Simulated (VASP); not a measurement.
A run of VASP 6.6.1 is set up as follows.

INCAR

```
SYSTEM = Al
PREC = Accurate
ENCUT = 400
EDIFF = 1E-6
ISMEAR = 1
SIGMA = 0.1
LREAL = .False.
LASPH = .True.
NELM = 120
ALGO = Normal
ISIF = 2
LWAVE = .False.
LCHARG = .True.
LDIPOL = .True.
IDIPOL = 3
DIPOL = 0.5 0.5 0.326
GGA = PE
IVDW = 12
LELF = .True.
LVHAR = .True.
LVACPOTAV = .True.
NBANDS = 12
GGA_COMPAT = .False.
NELMDL = -8
```

The input KPOINTS:

```
regular mesh
0
Gamma
  15 15 1
  0 0 0
```

File POSCAR:

```
Al
1.0
    2.8939869520      0.0000000000      0.0000000000
   -1.4469934760      2.5062662187      0.0000000000
    0.0000000000      0.0000000000     28.4977557647
Al
3
Direct
    0.0000000000      0.0000000000      0.2456333775
    0.6666666667      0.3333333333      0.3264185912
    0.3333333333      0.6666666667      0.4071883731
```

Potentials or basis: VASP PAW PBE potentials, release 64 (Al).

Launch:

```console
$ cat potpaw_PBE.64/Al/POTCAR > POTCAR
$ mpirun -np 1 vasp_std > vasp.out
```

Question: Predict the band gap on the k mesh.

Answer: Zero (an odd number of electrons rules out a gap without spin polarisation).

Question: Predict the largest force.

Answer: 0.019 eV/Å.

Question: Estimate the work function of the lower face.

Answer: 3.90 eV.

Question: Predict the dispersion energy per atom.

Answer: -0.224 eV.

Forces on the atoms (eV/Å):
```
Al   0.000  0.000  0.019
Al   0.000  0.000 -0.001
Al   0.000  0.000 -0.018
```

Timing: the PBE+D3(BJ) single point behind this (3 atoms in its input) took 2.5 min of wall time on one MPI rank of Intel Xeon 8481C. The host was shared with other jobs, which can slow a run.
